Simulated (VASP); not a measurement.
Write the native input for VASP 6.6.1 that does the following.

```
Task                   : single point
Functional             : PBE
Potentials or basis    : VASP PAW PBE potentials, release 64 (In_d, O)
Cutoff                 : 600 eV
k mesh                 : 6 × 6 × 6
Occupations            : gaussian, width 0.05 eV
Spin                   : no spin polarisation
Dipole correction      : no
Further INCAR settings : ALGO = Normal; EDIFF = 1e-06; NBANDS = 55
```

The structure of In2O3 lies in POSCAR:

```
In2O3
1.0
    2.7875465222      1.6093907350      4.6887383198
   -2.7875465222      1.6093907350      4.6887383198
    0.0000000000     -3.2187814699      4.6887383199
In O
4 6
Direct
    0.3572021370      0.3572021370      0.3572021370
    0.1427978630      0.1427978630      0.1427978630
    0.6427978630      0.6427978630      0.6427978630
    0.8572021370      0.8572021370      0.8572021370
    0.5465056545      0.9534943455      0.2500000000
    0.2500000000      0.5465056545      0.9534943455
    0.9534943455      0.2500000000      0.5465056545
    0.4534943455      0.0465056545      0.7500000000
    0.7500000000      0.4534943455      0.0465056545
    0.0465056545      0.7500000000      0.4534943455
```

This cell differs from its parent crystal: engineering shear strain xy +0.0000, normal strain along z -0.0467.

One way to write it, as run:

INCAR

```
PREC = Accurate
ENCUT = 600
EDIFF = 1E-6
ISMEAR = 0
SIGMA = 0.05
LREAL = False
LASPH = True
NELM = 120
ALGO = Normal
ISIF = 2
LWAVE = False
LCHARG = False
GGA = PE
NBANDS = 55
GGA_COMPAT = False
```

KPOINTS

```
Automatic mesh
0
Gamma
  6 6 6
```

Potentials or basis: VASP PAW PBE potentials, release 64 (In_d, O).

The run is started by

```bash
$ cat potpaw_PBE.64/In_d/POTCAR potpaw_PBE.64/O/POTCAR > POTCAR
$ mpirun -np 1 vasp_std > vasp.out
```

It gave:

```
Pressure               : 7.9 GPa
Largest force          : 0.534 eV/Å
Band gap on the k mesh : 1.19 eV (least direct gap 1.33 eV)
```

Caveat: the cell differs from its parent crystal (engineering shear strain xy +0.0000, normal strain along z -0.0467); the stress differs along the axes, from 6 to 12 GPa; spin-orbit coupling is left out, which moves the levels of the heavy elements.

Wall time 9.1 min on 1 thread of AMD EPYC 9755 128-Core Processor, with other jobs on the host, peak memory 0.39 GiB.
